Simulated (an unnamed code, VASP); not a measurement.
# One calculation of NbP, two programs

Contents of INCAR:

```
ALGO = Normal ; EDIFF = 1E-6
ENCUT = 500 ; GGA = PE
GGA_COMPAT = False ; ISIF = 2
ISMEAR = 0 ; LASPH = True
LCHARG = False ; LREAL = False
LWAVE = False ; NBANDS = 26
NELM = 120 ; PREC = Accurate
SIGMA = 0.05
```

Contents of KPOINTS:

```
k-points
0
Gamma
  10 10 8
```

POSCAR

```
NbP
1.0
    3.3162886790      0.0000000000      0.0000000000
   -1.6581443395      2.8719902423      0.0000000000
    0.0000000000      0.0000000000      6.7163979592
Nb P
2 2
Direct
    0.0361850284      0.0000000000      0.0000000000
    0.0000000000      0.0000000000      0.5000000000
    0.3333333333      0.6666666667      0.2500000000
    0.6666666667      0.3333333333      0.7500000000
```

Input for the unnamed code:

```yaml
crystal:
  lattice:
    - [3.316288679, 0.0, 0.0]
    - [-1.6581443395, 2.8719902423, 0.0]
    - [0.0, 0.0, 6.7163979592]
  atoms:
    - { symbol: Nb, position: [0.0361850284, 0.0, 0.0] }
    - { symbol: Nb, position: [0.0, 0.0, 0.5] }
    - { symbol: P, position: [0.3333333333, 0.6666666667, 0.25] }
    - { symbol: P, position: [0.6666666667, 0.3333333333, 0.75] }
basis:
  ecutwfc: 420
  ecutrho_ratio: 4
kpoints:
  mp_grid: { grid: [10, 10, 8] }
hamiltonian:
  xc: pbe
scf:
  occupations: { method: gaussian, width: 0.05 }
output:
  forces: true
  stress: true
  eigenvalues: true
```

Alike in both runs: task single point; functional PBE; k mesh 10 × 10 × 8; occupations gaussian, width 0.05 eV; no spin polarisation.

|  | VASP | unnamed code |
| --- | --- | --- |
| version | VASP 6.6.1 | unnamed code |
| potentials or method | VASP PAW PBE potentials, release 64 (Nb_sv, P) | scalar-relativistic, plane waves, PAW |
| plane-wave cutoff (eV) | 500 | 420 |
| valence electrons in the cell | 36 | 36 |

|  | VASP | unnamed code | unnamed code less VASP |
| --- | --- | --- | --- |
| gap on the k mesh at the Fermi level (eV) | none | none | - |
| pressure (GPa) | 0.1 | 0.5 | +0.40 |
| traceless stress, the component that is largest in VASP (GPa) | -0.48 | -0.48 | 0.000 |
| rms of the force components (eV/Å) | 0.398 | 0.400 | +0.0011 |

Atom by atom the forces differ by 0.001 eV/Å (rms over components). A gap of «none» marks a metal or a gap that the smearing closes. With one functional, cell and mesh, what is left measures potentials, basis and numerics.

Time and hardware:

- unnamed code: 12 s of wall time on 2 threads of an Arm Neoverse V2, started by `dft run input.yaml --threads 2 --pin off --max-ram 2662MiB --backend cpu --events-out ev --progress --plain --runs-dir out`.

Each time is that of a single run on a shared host, so it is rough. A time includes anything else that the run computed. The unnamed code was a development build.
